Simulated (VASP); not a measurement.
# I in VASP: a series of runs, part 2 of 2

VASP 6.6.1. The steps go on from the part before.

**3. Single point, PBEsol**

This run uses another cell than the first one, of 24.70 Å³/atom.

Input file INCAR:

```
  PREC = Accurate
  ENCUT = 520
  EDIFF = 1E-6
  ISMEAR = -1
  SIGMA = 0.05
  LREAL = False
  LASPH = True
  NELM = 80
  ALGO = Normal
  ISIF = 2
  LWAVE = False
  LCHARG = True
  GGA = PS
  LELF = True
  LVHAR = True
  NBANDS = 22
```

Input file KPOINTS:

```
Automatic mesh
0
Gamma
  7 7 3
```

Input file POSCAR:

```
I
1.0
    2.7494123194     -2.1385734328      0.0000000000
    2.7494123194      2.1385734328      0.0000000000
    0.0000000000      0.0000000000      8.4020532793
I
4
Direct
    0.7499919457      0.2500080543      0.3750059798
    0.2499919457      0.7500080543      0.1249940202
    0.2500080543      0.7499919457      0.6249940202
    0.7500080543      0.2499919457      0.8750059798
```

Potentials or basis: VASP PAW PBE potentials, release 64 (I).

The run is started by

```bash
cat potpaw_PBE.64/I/POTCAR > POTCAR
mpirun -np 1 vasp_std > vasp.out
```

OUTCAR:

```text
PREC = Accurate
   ENCUT = 520
   EDIFF = 1E-6
   ISMEAR = -1
   LREAL = False
   LASPH = True
   NELM = 80
   ISIF = 2
   GGA = PS

 ion  position               nearest neighbor table
   1  0.750  0.250  0.375-   3 3.00   3 3.00   2 3.00   2 3.00   3 3.46   3 3.46   2 3.46   2 3.46

   2  0.250  0.750  0.125-   4 3.00   4 3.00   1 3.00   1 3.00   4 3.46   4 3.46   1 3.46   1 3.46

   3  0.250  0.750  0.625-   1 3.00   1 3.00   4 3.00   4 3.00   1 3.46   1 3.46   4 3.46   4 3.46

   4  0.750  0.250  0.875-   2 3.00   2 3.00   3 3.00   3 3.00   2 3.46   2 3.46   3 3.46   3 3.46

  LATTYP: Found a base centered orthorhombic cell.
 ALAT       =     4.2771468656
 B/A-ratio  =     1.2856291382
 C/A-ratio  =     1.9644060733

  Lattice vectors:

 A1 = (  -2.7494123194,  -2.1385734328,   0.0000000000)
 A2 = (   2.7494123194,  -2.1385734328,   0.0000000000)
 A3 = (   0.0000000000,   0.0000000000,   8.4020532793)

Analysis of symmetry for initial positions (statically):
=====================================================================
 Subroutine PRICEL returns:
 Original cell was already a primitive cell.

 Routine SETGRP: Setting up the symmetry group for a
 base centered orthorhombic supercell.

 Subroutine GETGRP returns: Found  8 space group operations
 (whereof  4 operations were pure point group operations)
 out of a pool of  8 trial point group operations.

The static configuration has the point symmetry C_2h.
 The point group associated with its full space group is D_2h.

Analysis of symmetry for dynamics (positions and initial velocities):
=====================================================================
 Subroutine PRICEL returns:
 Original cell was already a primitive cell.

 Routine SETGRP: Setting up the symmetry group for a
 base centered orthorhombic supercell.

 Subroutine GETGRP returns: Found  8 space group operations
[... 125 lines left out ...]
   IALGO  =     38    algorithm
   IMIX   =      4    mixing-type and parameters
     AMIX     =   0.40;   BMIX     =  1.00
     AMIX_MAG =   1.60;   BMIX_MAG =  1.00
  volume/ion in A,a.u.               =      24.70       166.69
  Fermi-wavevector in a.u.,A,eV,Ry     =   1.075312  2.032044 15.732351  1.156295
  Thomas-Fermi vector in A             =   2.211165
   LORBIT       =      0    0 simple, 1 ext, 2 COOP (PROOUT), +10 PAW based schemes
   GGA     = PS    functional components
   LHFCALC =     F    Hartree Fock is set to
   AEXX    =    0.0000 exact exchange contribution
   IVDW    =     0    specifies the selected vdW correction
   LEPSILON=     F    determine dielectric tensor
   LRPA    =     F    only Hartree local field effects (RPA)
 non-spin polarized calculation
  energy-cutoff  :      520.00
  volume of cell :       98.81
 maximum number of plane-waves:      2678
 NGX is ok and might be reduce to    28

 number of electron      28.0000002 magnetization

 Free energy of the ion-electron system (eV)
  ---------------------------------------------------
  ext. energy  EPLUGINS =         0.00000000
  ---------------------------------------------------
  free energy    TOTEN  =        -4.67310144 eV

  energy without entropy =       -4.66230478  energy(sigma->0) =       -4.66770311

 E-fermi :   9.8023     XC(G=0): -10.8569

 val. band max:        9.7320818467   @ k =  -0.1429   0.1429   0.0000
 cond. band min:       9.8143861915   @ k =  -0.2857   0.1429   0.0000
 fundamental gap:      0.0823043448
 Fermi energy:         9.8022771586

 k-point     1 :       0.0000    0.0000    0.0000
  band No.  band energies     occupation
      1      -6.8814      2.00000
      2      -5.0204      2.00000
      3      -5.0197      2.00000
      4      -1.5229      2.00000
      5       3.3033      2.00000
      6       5.4444      2.00000
[... 589 lines left out ...]
     21      17.7687      0.00000
     22      17.8973      0.00000

 [... further k-points ...]

------------------------ aborting loop because EDIFF is reached ----------------------------------------

  FORCE on cell =-STRESS in cart. coord.  units (eV):
  Direction    XX          YY          ZZ          XY          YZ          ZX
  --------------------------------------------------------------------------------------
  -------------------------------------------------------------------------------------
  Total       12.3314822     12.3400316     12.3422436      0.0000000     -0.0000000      0.0000000
  in kB      199.9615033    200.1001375    200.1360054      0.0000000     -0.0000000      0.0000000
  external PRESSURE =     200.0658821 kB  Pullay stress =       0.0000000 kB

 VOLUME and BASIS-vectors are now :
 -----------------------------------------------------------------------------
  energy-cutoff  :      520.00
  volume of cell :       98.81
      direct lattice vectors                 reciprocal lattice vectors
     2.749412319 -2.138573433  0.000000000     0.181857045 -0.233800716  0.000000000
     2.749412319  2.138573433  0.000000000     0.181857045  0.233800716  0.000000000
     0.000000000  0.000000000  8.402053279     0.000000000  0.000000000  0.119018526

 POSITION                                       TOTAL-FORCE (eV/Angst)
 -----------------------------------------------------------------------------------
      2.74941     -1.06925      3.15082         0.000000     -0.000077     -0.001030
      2.74941      1.06932      1.05021         0.000000     -0.000077      0.001030
      2.74941      1.06925      5.25123         0.000000      0.000077      0.001030
      2.74941     -1.06932      7.35185         0.000000      0.000077     -0.001030
 -----------------------------------------------------------------------------------
    total drift:                               -0.000000     -0.000000      0.000000

  FREE ENERGIE OF THE ION-ELECTRON SYSTEM (eV)
  ---------------------------------------------------
  free  energy   TOTEN  =        -4.6731014354 eV

  energy  without entropy=       -4.6623047824  energy(sigma->0) =       -4.66770311
```

OSZICAR:

```text
N       E                     dE             d eps       ncg     rms          rms(c)
DAV:   1     0.148750859790E+03    0.14875E+03   -0.11424E+04  1408   0.109E+03
DAV:   2     0.505463106195E+01   -0.14370E+03   -0.13775E+03  1890   0.171E+02
DAV:   3    -0.457820933239E+01   -0.96328E+01   -0.95385E+01  1774   0.481E+01
DAV:   4    -0.473265160143E+01   -0.15444E+00   -0.15440E+00  1668   0.729E+00
DAV:   5    -0.473629589873E+01   -0.36443E-02   -0.36442E-02  1734   0.115E+00    0.199E+01
DAV:   6    -0.468842126990E+01    0.47875E-01   -0.37425E-02  1702   0.901E-01    0.122E+01
DAV:   7    -0.467424495021E+01    0.14176E-01   -0.69411E-02  1606   0.121E+00    0.279E-01
DAV:   8    -0.467312673586E+01    0.11182E-02   -0.59009E-03  1618   0.375E-01    0.891E-02
DAV:   9    -0.467310413568E+01    0.22600E-04   -0.13862E-04  1744   0.623E-02    0.513E-02
DAV:  10    -0.467310220188E+01    0.19338E-05   -0.57840E-06  1672   0.135E-02    0.179E-02
DAV:  11    -0.467310143539E+01    0.76648E-06   -0.12951E-06  1096   0.567E-03
   1 F= -.46731014E+01 E0= -.46677031E+01  d E =-.107967E-01
```

stdout:

```text
POSCAR found type information on POSCAR I
 POSCAR found :  1 types and       4 ions
 scaLAPACK will be used
 -----------------------------------------------------------------------------
|                                                                             |
|                                                                             |
|     You enforced a specific xc type in the INCAR file but a different       |
|     I HOPE YOU KNOW WHAT YOU ARE DOING!                                     |
|                                                                             |
 -----------------------------------------------------------------------------

 LDA part: xc-table for (Slater+PW92), standard interpolation
 POSCAR, INCAR and KPOINTS ok, starting setup
 FFT: planning ... GRIDC
 FFT: planning ... GRID_SOFT
 FFT: planning ... GRID
 WAVECAR not read
 entering main loop
```

Wall time 83 s (1 thread of AMD EPYC, shared host); peak memory 0.2 GiB.

Results:

```
Free energy            : -4.6731 eV
Pressure               : 20.0 GPa
Band gap on the k mesh : zero (bands 14 and 15 overlap by 1.64 eV)
```

Caveat: the cell stands under pressure; the PAW data sets were made with another functional, which shifts forces and pressure a little; spin-orbit coupling is left out, which moves the levels of the heavy elements.

The gap in the log of VASP goes by the Fermi energy; the results here count the filled bands.